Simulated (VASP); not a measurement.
# BaTiO3 (R-3m) in VASP: further runs

The runs below take BaTiO3 through relaxation of cell and atoms, single point, with PBEsol.

All numbers are computed with VASP 6.6.1; they aren't measurements. Logs are shortened: lines on timing, memory, paths and dates and some standing lists are left out, and cuts for length are marked.

### Step 1. The cell of the first run

It takes space group R-3m (No. 166, trigonal). The conventional cell has a = 5.697 Å, b = 5.697 Å, c = 7.007 Å, α = 90.00°, β = 90.00°, γ = 120.00°. Within 3.8 Å of Ba (site symmetry -3m) lie 12 O at 2.85 to 2.86 Å and 8 Ti at 3.49 to 3.50 Å. Ti (site symmetry -3m) has 6 O at 2.02 Å within 2.7 Å. O (site symmetry 2/m) has 2 Ti at 2.02 Å within 2.7 Å.

### Step 2. Relaxation of cell and atoms, PBEsol

The input, INCAR:

```
SYSTEM = BaTiO3
ALGO     = Normal         ! electronic algorithm
EDIFF    = 1E-7           ! SCF threshold, eV
EDIFFG   = -0.002         ! ionic threshold
ENCUT    = 600            ! plane-wave cutoff, eV
GGA      = PS             ! functional
GGA_COMPAT= .False.      
IBRION   = 2              ! ionic algorithm
ISIF     = 3              ! what is computed and relaxed
ISMEAR   = 0              ! smearing method
LASPH    = .True.         ! aspherical terms in the spheres
LCHARG   = .False.        ! write CHGCAR
LREAL    = .False.        ! projectors in reciprocal space
LWAVE    = .False.        ! write WAVECAR
NELM     = 120            ! most SCF steps
NELMIN   = 4            
NSW      = 100            ! ionic steps
PREC     = Accurate       ! precision mode
SIGMA    = 0.02           ! smearing width, eV
```

The input, KPOINTS:

```
k-points
0
Gamma
  3 3 3
  0 0 0
```

The input, POSCAR:

```
BaTiO3
1.0
    2.8482561200      1.6444414400      2.3355603300
   -2.8482561200      1.6444414400      2.3355603300
    0.0000000000     -3.2888828800      2.3355603300
Ba Ti O
1 1 3
Direct
    0.0001460400      0.0001460400      0.0001460400
    0.5001460400      0.5001460400      0.5001460400
    0.5001460400      1.0001460400      0.5001460400
    0.5001460400      0.5001460400      1.0001460400
    1.0001460400      0.5001460400      0.5001460400
```

Potentials or basis: VASP PAW PBE potentials, release 64 (Ba_sv, Ti_sv, O).

Started as:

```sh
$ cat potpaw_PBE.64/Ba_sv/POTCAR potpaw_PBE.64/Ti_sv/POTCAR potpaw_PBE.64/O/POTCAR > POTCAR
$ mpirun -np 1 vasp_std > vasp.out
```

OUTCAR:

```text
SYSTEM = BaTiO3
   EDIFF = 1E-7
   EDIFFG = -0.002
   ENCUT = 600
   GGA = PS
   IBRION = 2
   ISIF = 3
   ISMEAR = 0
   LASPH = .True.
   LREAL = .False.
   NELM = 120
   NELMIN = 4
   NSW = 100
   PREC = Accurate

 ion  position               nearest neighbor table
   1  0.000  0.000  0.000-   4 2.85   4 2.85   3 2.85   5 2.85   3 2.85   5 2.85   5 2.86   3 2.86
                             5 2.86   3 2.86   4 2.86   4 2.86   2 3.49   2 3.49   2 3.49   2 3.49
   2  0.500  0.500  0.500-   3 2.02   5 2.02   3 2.02   5 2.02   4 2.02   4 2.02   1 3.49   1 3.49
                             1 3.49   1 3.49   1 3.49   1 3.49   1 3.50   1 3.50
   3  0.500  0.000  0.500-   2 2.02   2 2.02   1 2.85   1 2.85   1 2.86   1 2.86
   4  0.500  0.500  0.000-   2 2.02   2 2.02   1 2.85   1 2.85   1 2.86   1 2.86
   5  0.000  0.500  0.500-   2 2.02   2 2.02   1 2.85   1 2.85   1 2.86   1 2.86

  LATTYP: Found a trigonal (rhomboedric) cell.
 ALAT       =     4.0338062241
 COS(alpha) =     0.0028556981

  Lattice vectors:

 A1 = (   2.8482561200,   1.6444414400,   2.3355603300)
 A2 = (  -2.8482561200,   1.6444414400,   2.3355603300)
 A3 = (   0.0000000000,  -3.2888828800,   2.3355603300)

Analysis of symmetry for initial positions (statically):
=====================================================================
 Subroutine PRICEL returns:
 Original cell was already a primitive cell.

 Routine SETGRP: Setting up the symmetry group for a
 trigonal (rhombohedral) supercell.

 Subroutine GETGRP returns: Found 12 space group operations
 (whereof  6 operations were pure point group operations)
 out of a pool of 12 trial point group operations.

The static configuration has the point symmetry C_3v.
 The point group associated with its full space group is D_3d.

Analysis of symmetry for dynamics (positions and initial velocities):
=====================================================================
 Subroutine PRICEL returns:
 Original cell was already a primitive cell.

 Routine SETGRP: Setting up the symmetry group for a
 trigonal (rhombohedral) supercell.

 Subroutine GETGRP returns: Found 12 space group operations
 (whereof  6 operations were pure point group operations)
 out of a pool of 12 trial point group operations.

The dynamic configuration has the point symmetry C_3v.
 The point group associated with its full space group is D_3d.

 Subroutine INISYM returns: Found 12 space group operations
 (whereof  6 operations are pure point group operations),
 and found     1 'primitive' translations

----------------------------------------------------------------------------------------

                                     Primitive cell

  volume of cell :      65.6357

  direct lattice vectors                    reciprocal lattice vectors
     2.848256120  1.644441440  2.335560330     0.175546011  0.101351537  0.142720926
    -2.848256120  1.644441440  2.335560330    -0.175546011  0.101351537  0.142720926
     0.000000000 -3.288882880  2.335560330     0.000000000 -0.202703073  0.142720926

  length of vectors
     4.033806221  4.033806221  4.033806224     0.247906835  0.247906835  0.247906834

  position of ions in fractional coordinates (direct lattice)
     0.000146040  0.000146040  0.000146040
     0.500146040  0.500146040  0.500146040
     0.500146040  0.000146040  0.500146040
     0.500146040  0.500146040  0.000146040
     0.000146040  0.500146040  0.500146040

  ion indices of the primitive-cell ions
   primitive index   ion index
                 1           1
                 2           2
                 3           3
                 4           4
                 5           5

----------------------------------------------------------------------------------------

 KPOINTS: k-points

Automatic generation of k-mesh.
 Grid dimensions read from file:
 generate k-points for:    3    3    3

 Generating k-lattice:

  Cartesian coordinates                     Fractional coordinates (reciprocal lattice)
     0.058515337  0.033783846  0.047573642     0.333333333  0.000000000  0.000000000
    -0.058515337  0.033783846  0.047573642     0.000000000  0.333333333  0.000000000
     0.000000000 -0.067567691  0.047573642     0.000000000  0.000000000  0.333333333

  Length of vectors
     0.082635612  0.082635612  0.082635611

  Shift w.r.t. Gamma in fractional coordinates (k-lattice)
     0.000000000  0.000000000  0.000000000

 Subroutine IBZKPT returns following result:
 ===========================================

 Found      6 irreducible k-points:

 Following reciprocal coordinates:
            Coordinates               Weight
  0.000000  0.000000  0.000000      1.000000
  0.333333  0.000000 -0.000000      6.000000
  0.333333  0.333333 -0.000000      6.000000
 -0.333333  0.333333  0.000000      6.000000
  0.333333  0.333333  0.333333      2.000000
 -0.333333  0.333333  0.333333      6.000000
   k-points           NKPTS =      6   k-points in BZ     NKDIM =      6   number of bands    NBANDS=     24
   number of dos      NEDOS =    301   number of ions     NIONS =      5
   total plane-waves  NPLWV =  32768
   dimension x,y,z NGX =    32 NGY =   32 NGZ =   32
   dimension x,y,z NGXF=    64 NGYF=   64 NGZF=   64
   ions per type =               1   1   3
   NGX,Y,Z   is equivalent  to a cutoff of  13.19, 13.19, 13.19 a.u.
   NGXF,Y,Z  is equivalent  to a cutoff of  26.38, 26.38, 26.38 a.u.
 SYSTEM =  BaTiO3
   PREC   = accura    normal or accurate (medium, high low for compatibility)
   ISTART =      0    job   : 0-new  1-cont  2-samecut
   ICHARG =      2    charge: 1-file 2-atom 10-const
   ISPIN  =      1    spin polarized calculation?
   LNONCOLLINEAR =      F non collinear calculations
   LSORBIT =      F    spin-orbit coupling
   LASPH  =      T    aspherical Exc in radial PAW
   ENCUT  =  600.0 eV  44.10 Ry    6.64 a.u.   8.06  8.06  8.06*2*pi/ulx,y,z
   NELM   =    120;   NELMIN=  4; NELMDL= -5     # of ELM steps
   EDIFF  = 0.1E-06   stopping-criterion for ELM
   LREAL  =      F    real-space projection
   EDIFFG = -.2E-02   stopping-criterion for IOM
   NSW    =    100    number of steps for IOM
   IBRION =      2    ionic relax: 0-MD 1-quasi-New 2-CG
   NFREE  =      1    steps in history (QN), initial steepest desc. (CG)
   ISIF   =      3    stress and relaxation
   ISYM   =      2    0-nonsym 1-usesym 2-fastsym
   POTIM  = 0.5000    time-step for ionic-motion
   TEBEG  =    0.0;   TEEND  =   0.0 temperature during run
   PSTRESS=    0.0 pullay stress
   NELECT =      40.0000    total number of electrons
   NUPDOWN=      -1.0000    fix difference up-down
   EMIN   =  10.00;   EMAX   =-10.00  energy-range for DOS
   EFERMI =   0.00;   METHOD = LEGACY
   ISMEAR =     0;   SIGMA  =   0.02  broadening in eV -4-tet -1-fermi 0-gaus
   EFERMI_NEDOS =   21; number of points for ismear=-14 and -15
   IALGO  =     38    algorithm
   IMIX   =      4    mixing-type and parameters
     AMIX     =   0.40;   BMIX     =  1.00
     AMIX_MAG =   1.60;   BMIX_MAG =  1.00
  volume/ion in A,a.u.               =      13.13        88.59
  Fermi-wavevector in a.u.,A,eV,Ry     =   1.387975  2.622892 26.211269  1.926474
  Thomas-Fermi vector in A             =   2.512145
   LORBIT       =      0    0 simple, 1 ext, 2 COOP (PROOUT), +10 PAW based schemes
   GGA     = PS    functional components
   LHFCALC =     F    Hartree Fock is set to
   AEXX    =    0.0000 exact exchange contribution
   IVDW    =     0    specifies the selected vdW correction
   LEPSILON=     F    determine dielectric tensor
   LRPA    =     F    only Hartree local field effects (RPA)
 conjugate gradient relaxation of ions
 non-spin polarized calculation
 Gauss-broadening in eV      SIGMA  =   0.02
  energy-cutoff  :      600.00
  volume of cell :       65.64
 maximum number of plane-waves:      2211
   NGX = 17   NGY = 17   NGZ = 17

--------------------------------------- Ionic step        1  -------------------------------------------

 number of electron      40.0000013 magnetization

 Free energy of the ion-electron system (eV)
  ---------------------------------------------------
  ext. energy  EPLUGINS =         0.00000000
  ---------------------------------------------------
  free energy    TOTEN  =       -41.84219127 eV

  energy without entropy =      -41.84219127  energy(sigma->0) =      -41.84219127

------------------------ aborting loop because EDIFF is reached ----------------------------------------

  FORCE on cell =-STRESS in cart. coord.  units (eV):
  Direction    XX          YY          ZZ          XY          YZ          ZX
  --------------------------------------------------------------------------------------
  -------------------------------------------------------------------------------------
  Total       -2.2991148     -2.2991148     -2.7152424      0.0000000      0.0000000      0.0000000
  in kB      -56.1217821    -56.1217823    -66.2795253      0.0000000      0.0000000      0.0000000
  external PRESSURE =     -59.5076966 kB  Pullay stress =       0.0000000 kB
[... 258 lines left out ...]
  energy  without entropy=      -41.8877903501  energy(sigma->0) =      -41.88779035

--------------------------------------- Ionic step        8  -------------------------------------------

 number of electron      39.9999988 magnetization

 Free energy of the ion-electron system (eV)
  ---------------------------------------------------
  ext. energy  EPLUGINS =         0.00000000
  ---------------------------------------------------
  free energy    TOTEN  =       -41.88779776 eV

  energy without entropy =      -41.88779776  energy(sigma->0) =      -41.88779776

 E-fermi :   3.8635     XC(G=0): -11.5858

 val. band max:        3.6806964952   @ k =   0.0000   0.0000   0.0000
 cond. band min:       5.4564361551   @ k =   0.0000   0.0000   0.0000
 fundamental gap:      1.7757396599
 Fermi energy:         3.8635160107

 k-point     1 :       0.0000    0.0000    0.0000
  band No.  band energies     occupation
      1     -52.6130      2.00000
      2     -28.9396      2.00000
      3     -28.9396      2.00000
      4     -28.9396      2.00000
      5     -20.9329      2.00000
      6     -13.0354      2.00000
[... 183 lines left out ...]
  FREE ENERGIE OF THE ION-ELECTRON SYSTEM (eV)
  ---------------------------------------------------
  free  energy   TOTEN  =       -41.8877977578 eV

  energy  without entropy=      -41.8877977578  energy(sigma->0) =      -41.88779776

 reached required accuracy - stopping structural energy minimisation
```

It took 92 s on 1 thread of Intel Xeon (Emerald Rapids), shared host; peak memory 0.19 GiB.

What came out:

| Property | Result |
| --- | --- |
| Free energy | -41.8878 eV |
| Relaxed volume | 12.66 Å³/atom |
| Relaxed cell | a = 3.985 Å, b = 3.985 Å, c = 3.985 Å, α = 90.00°, β = 90.00°, γ = 90.00° |
| Space group after relaxing (to 0.1 Å) | Pm-3m (No. 221) |
| Energy gained by relaxing | 9.1 meV/atom |
| Ionic steps | 8 |
| Pressure after relaxing | 0.0 GPa |
| Band gap on the k mesh | 1.78 eV |

Step by step:
```csv
step,energy change (eV),largest force (eV/Å),pressure (GPa),volume (Å³)
1,0.0000,0.0000,-5.95,65.64
2,-0.0009,0.0000,6.77,61.11
3,-0.0454,0.0000,-0.02,63.30
4,-0.0454,0.0000,0.11,63.25
5,-0.0456,0.0000,0.10,63.26
6,-0.0456,0.0000,0.09,63.26
7,-0.0456,0.0000,-0.08,63.32
8,-0.0456,0.0000,0.00,63.29
```

Final structure:
```cif
data_structure
_symmetry_space_group_name_H-M 'P 1'
_symmetry_Int_Tables_number 1
_cell_length_a 3.9852
_cell_length_b 3.9852
_cell_length_c 3.9852
_cell_angle_alpha 90.000
_cell_angle_beta 90.000
_cell_angle_gamma 90.000
_cell_volume 63.29
loop_
_atom_site_label
_atom_site_type_symbol
_atom_site_fract_x
_atom_site_fract_y
_atom_site_fract_z
_atom_site_occupancy
Ba1 Ba 0.00015 0.00015 0.00015 1
Ti1 Ti 0.50015 0.50015 0.50015 1
O1 O 0.50015 0.00015 0.50015 1
O2 O 0.50015 0.50015 0.00015 1
O3 O 0.00015 0.50015 0.50015 1
```

Levels at points of the mesh, in eV from the valence-band top:
```csv
k point,band 16,band 17,band 18,band 19,band 20,band 21,band 22,band 23,band 24
"(0.00, 0.00, 0.00)",-1.00,-1.00,0.00,0.00,0.00,1.78,1.78,1.78,4.06
```

Caveat: the k points lie up to 0.53 Å⁻¹ apart in the final cell; the PAW data sets were made with another functional, which shifts forces and pressure a little; spin-orbit coupling is left out, which moves the levels of the heavy elements.

[end of part 1 of 2]
